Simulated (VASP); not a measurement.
# CsAs (F-43m) in VASP: further runs

The runs below take CsAs through single point, relaxation of cell and atoms, with PBE.

Everything below comes from runs of VASP 6.6.1. Logs are shortened: lines on timing, memory, paths and dates and some standing lists are left out, and cuts for length are marked.

### Step 1. The cell of the first run

The structure is cubic, space group F-43m (No. 216). The conventional cell has a = 8.234 Å, b = 8.234 Å, c = 8.234 Å, α = 90.00°, β = 90.00°, γ = 90.00°. Within 4.7 Å of Cs (site symmetry -43m) lie 4 As at 3.57 Å. As (site symmetry -43m) has 4 Cs at 3.57 Å within 4.7 Å.

The cell was generated, and may not be a known phase.

### Step 2. Single point, PBE

The input, INCAR:

```
SYSTEM = CsAs
  PREC = Accurate
  ENCUT = 500
  EDIFF = 1E-6
  ISMEAR = 0
  SIGMA = 0.1
  LREAL = .False.
  LASPH = .True.
  NELM = 120
  ALGO = Normal
  ISIF = 2
  LWAVE = .False.
  LCHARG = .False.
  GGA = PE
  NBANDS = 14
  GGA_COMPAT = .False.
```

The input, KPOINTS:

```
Automatic mesh
0
Gamma
  12 12 12
  0 0 0
```

The input, POSCAR:

```
CsAs
1.0
    0.0000000000      4.1170106667      4.1170106667
    4.1170106667      0.0000000000      4.1170106667
    4.1170106667      4.1170106667      0.0000000000
Cs As
1 1
Direct
    0.0000000000      0.0000000000      0.0000000000
    0.7500000000      0.7500000000      0.7500000000
```

Potentials or basis: VASP PAW PBE potentials, release 64 (Cs_sv, As).

Command:

```
> cat potpaw_PBE.64/Cs_sv/POTCAR potpaw_PBE.64/As/POTCAR > POTCAR
> mpirun -np 1 vasp_std > vasp.out
```

OUTCAR:

```text
SYSTEM = CsAs
   PREC = Accurate
   ENCUT = 500
   EDIFF = 1E-6
   ISMEAR = 0
   LREAL = .False.
   LASPH = .True.
   NELM = 120
   ISIF = 2
   GGA = PE

 ion  position               nearest neighbor table
   1  0.000  0.000  0.000-
   2  0.750  0.750  0.750-

  LATTYP: Found a face centered cubic cell.
 ALAT       =     8.2340213334

  Lattice vectors:

 A1 = (   0.0000000000,   4.1170106667,   4.1170106667)
 A2 = (   4.1170106667,   0.0000000000,   4.1170106667)
 A3 = (   4.1170106667,   4.1170106667,   0.0000000000)

Analysis of symmetry for initial positions (statically):
=====================================================================
 Subroutine PRICEL returns:
 Original cell was already a primitive cell.

 Routine SETGRP: Setting up the symmetry group for a
 face centered cubic supercell.

 Subroutine GETGRP returns: Found 24 space group operations
 (whereof 24 operations were pure point group operations)
 out of a pool of 48 trial point group operations.

The static configuration has the point symmetry T_d .

Analysis of symmetry for dynamics (positions and initial velocities):
=====================================================================
 Subroutine PRICEL returns:
 Original cell was already a primitive cell.

 Routine SETGRP: Setting up the symmetry group for a
 face centered cubic supercell.

 Subroutine GETGRP returns: Found 24 space group operations
 (whereof 24 operations were pure point group operations)
 out of a pool of 48 trial point group operations.

The dynamic configuration has the point symmetry T_d .

 Subroutine INISYM returns: Found 24 space group operations
 (whereof 24 operations are pure point group operations),
 and found     1 'primitive' translations

----------------------------------------------------------------------------------------

                                     Primitive cell

  volume of cell :     139.5648

  direct lattice vectors                    reciprocal lattice vectors
     0.000000000  4.117010667  4.117010667    -0.121447341  0.121447341  0.121447341
     4.117010667  0.000000000  4.117010667     0.121447341 -0.121447341  0.121447341
     4.117010667  4.117010667  0.000000000     0.121447341  0.121447341 -0.121447341

  length of vectors
[... 82 lines left out ...]
   EDIFF  = 0.1E-05   stopping-criterion for ELM
   LREAL  =      F    real-space projection
[... 7 lines left out ...]
   TEBEG  =    0.0;   TEEND  =   0.0 temperature during run
   PSTRESS=    0.0 pullay stress
   NELECT =      14.0000    total number of electrons
   NUPDOWN=      -1.0000    fix difference up-down
   EMIN   =  10.00;   EMAX   =-10.00  energy-range for DOS
   EFERMI =   0.00;   METHOD = LEGACY
   ISMEAR =     0;   SIGMA  =   0.10  broadening in eV -4-tet -1-fermi 0-gaus
   EFERMI_NEDOS =   21; number of points for ismear=-14 and -15
   IALGO  =     38    algorithm
   IMIX   =      4    mixing-type and parameters
     AMIX     =   0.40;   BMIX     =  1.00
     AMIX_MAG =   1.60;   BMIX_MAG =  1.00
  volume/ion in A,a.u.               =      69.78       470.91
  Fermi-wavevector in a.u.,A,eV,Ry     =   0.760663  1.437444  7.872439  0.578608
  Thomas-Fermi vector in A             =   1.859730
   LORBIT       =      0    0 simple, 1 ext, 2 COOP (PROOUT), +10 PAW based schemes
   GGA     = PE    functional components
   LHFCALC =     F    Hartree Fock is set to
   AEXX    =    0.0000 exact exchange contribution
   IVDW    =     0    specifies the selected vdW correction
   LEPSILON=     F    determine dielectric tensor
   LRPA    =     F    only Hartree local field effects (RPA)
 non-spin polarized calculation
 Gauss-broadening in eV      SIGMA  =   0.10
  energy-cutoff  :      500.00
  volume of cell :      139.56
 maximum number of plane-waves:      3582
   NGX = 21   NGY = 21   NGZ = 21

 number of electron      14.0000001 magnetization

 Free energy of the ion-electron system (eV)
  ---------------------------------------------------
  ext. energy  EPLUGINS =         0.00000000
  ---------------------------------------------------
  free energy    TOTEN  =        -4.01900250 eV

  energy without entropy =       -3.94317731  energy(sigma->0) =       -3.98108991

 E-fermi :  -1.0776     XC(G=0):  -5.8206

 val. band max:       -1.0789428993   @ k =   0.3333   0.2500   0.0833
 cond. band min:      -1.0774353364   @ k =   0.3333   0.1667   0.0000
 fundamental gap:      0.0015075629
 Fermi energy:        -1.0776207374

 k-point     1 :       0.0000    0.0000    0.0000
  band No.  band energies     occupation
      1     -22.3991      2.00000
      2     -10.0155      2.00000
      3      -9.2323      2.00000
      4      -9.2323      2.00000
      5      -9.2323      2.00000
      6      -1.2087      1.93625
      7      -1.2087      1.93625
      8      -1.2087      1.93625
      9       1.3997      0.00000
     10       4.1106      0.00000
     11       4.1106      0.00000
     12       5.3476      0.00000
     13       5.3476      0.00000
     14       5.3476      0.00000
[... 377 lines left out ...]
      1     -22.3944      2.00000
      2     -10.3551      2.00000
      3      -9.2830      2.00000
      4      -9.2576      2.00000
      5      -8.8429      2.00000
      6      -1.3599      1.99993
      7      -1.1356      1.58745
      8      -1.0546      0.74425
      9       3.0467      0.00000
     10       3.5216      0.00000
     11       3.9750      0.00000
     12       4.2167      0.00000
     13       5.3845      0.00000
     14       5.4839      0.00000

 [... further k-points ...]

------------------------ aborting loop because EDIFF is reached ----------------------------------------

  FORCE on cell =-STRESS in cart. coord.  units (eV):
  Direction    XX          YY          ZZ          XY          YZ          ZX
  --------------------------------------------------------------------------------------
  -------------------------------------------------------------------------------------
  Total        0.0275865      0.0275865      0.0275865      0.0000000     -0.0000000     -0.0000000
  in kB        0.3166875      0.3166875      0.3166875      0.0000000     -0.0000000     -0.0000000
  external PRESSURE =       0.3166875 kB  Pullay stress =       0.0000000 kB

 VOLUME and BASIS-vectors are now :
 -----------------------------------------------------------------------------
  energy-cutoff  :      500.00
  volume of cell :      139.56
      direct lattice vectors                 reciprocal lattice vectors
     0.000000000  4.117010667  4.117010667    -0.121447341  0.121447341  0.121447341
     4.117010667  0.000000000  4.117010667     0.121447341 -0.121447341  0.121447341
     4.117010667  4.117010667  0.000000000     0.121447341  0.121447341 -0.121447341

 POSITION                                       TOTAL-FORCE (eV/Angst)
 -----------------------------------------------------------------------------------
      0.00000      0.00000      0.00000        -0.000000     -0.000000     -0.000000
      6.17552      6.17552      6.17552         0.000000      0.000000      0.000000
 -----------------------------------------------------------------------------------
    total drift:                               -0.000000     -0.000000     -0.000000

  FREE ENERGIE OF THE ION-ELECTRON SYSTEM (eV)
  ---------------------------------------------------
  free  energy   TOTEN  =        -4.0190025047 eV

  energy  without entropy=       -3.9431773107  energy(sigma->0) =       -3.98108991
```

It took 2.5 min on 1 thread of Intel Xeon (Emerald Rapids), shared host; peak memory 0.34 GiB.

Results:

```
Free energy            : -4.0190 eV
Pressure               : 0.0 GPa
Band gap on the k mesh : zero (bands 7 and 8 overlap by 0.28 eV)
```

Caveat: spin-orbit coupling is left out, which moves the levels of the heavy elements.

### Step 3. Relaxation of cell and atoms, PBE

This run uses another cell than the first one, of 31.93 Å³/atom.

The input, INCAR:

```
SYSTEM = CsAs
PREC = Accurate ; ENCUT = 500
EDIFF = 1E-7 ; ISMEAR = 0
SIGMA = 0.1 ; LREAL = .False.
LASPH = .True. ; NELM = 120
ALGO = Normal ; ISIF = 3
LWAVE = .False. ; LCHARG = .False.
GGA = PE ; IBRION = 2
NSW = 90 ; EDIFFG = -0.04
GGA_COMPAT = .False. ; NELMIN = 4
```

The input, KPOINTS:

```
Automatic mesh
0
Gamma
  6 6 6
  0 0 0
```

The input, POSCAR:

```
CsAs
1.0
    0.0000000000      3.1723371800      3.1723371800
    3.1723371800      0.0000000000      3.1723371800
    3.1723371800      3.1723371800      0.0000000000
Cs As
1 1
Direct
    0.0000000000      0.0000000000      0.0000000000
    0.2500000000      0.2500000000      0.2500000000
```

Potentials or basis: VASP PAW PBE potentials, release 64 (Cs_sv, As).

Command:

```
> cat potpaw_PBE.64/Cs_sv/POTCAR potpaw_PBE.64/As/POTCAR > POTCAR
> mpirun -np 1 vasp_std > vasp.out
```

Run time: 48 s. Hardware: 1 thread of Intel Xeon 8481C, shared host; peak memory 0.21 GiB.

Results (log left out):

* Free energy: -4.0089 eV
* Relaxed volume: 70.38 Å³/atom
* Relaxed cell: a = 5.839 Å, b = 5.839 Å, c = 5.839 Å, α = 60.00°, β = 60.00°, γ = 60.00°
* Space group after relaxing (to 0.1 Å): F-43m (No. 216)
* Energy gained by relaxing: 1187.1 meV/atom
* Ionic steps: 5
* Pressure after relaxing: 0.0 GPa
* Band gap on the k mesh: zero (bands 7 and 8 overlap by 0.28 eV)

Step by step:
```csv
step,energy change (eV),largest force (eV/Å),pressure (GPa),volume (Å³)
1,0.0000,0.0000,20.35,63.85
2,-2.2216,0.0000,1.98,109.13
3,-2.3215,0.0000,0.98,120.20
4,-2.3723,0.0000,-0.14,144.53
5,-2.3743,0.0000,-0.03,140.77
```

Final structure:
```
Cs As
1.0
     0.00000    4.12879    4.12879
     4.12879    0.00000    4.12879
     4.12879    4.12879    0.00000
Cs As
1 1
Direct
  0.00000 0.00000 0.00000
  0.25000 0.25000 0.25000
```

Levels at points of the mesh, in eV from the Fermi level:
| k point | band 3 | band 4 | band 5 | band 6 | band 7 | band 8 | band 9 | band 10 | band 11 |
| --- | --- | --- | --- | --- | --- | --- | --- | --- | --- |
| (0.00, 0.00, 0.00) | -8.17 | -8.17 | -8.17 | -0.13 | -0.13 | -0.13 | 2.47 | 5.18 | 5.18 |
| (0.50, 0.00, 0.00) | -8.19 | -8.19 | -7.83 | -0.31 | -0.01 | -0.01 | 4.39 | 4.46 | 5.14 |
| (0.50, 0.50, 0.00) | -8.21 | -8.21 | -7.71 | -0.53 | 0.15 | 0.15 | 3.66 | 4.40 | 6.08 |

Caveat: the volume moved by over 15 % at a fixed basis, so the end points are rough; spin-orbit coupling is left out, which moves the levels of the heavy elements.
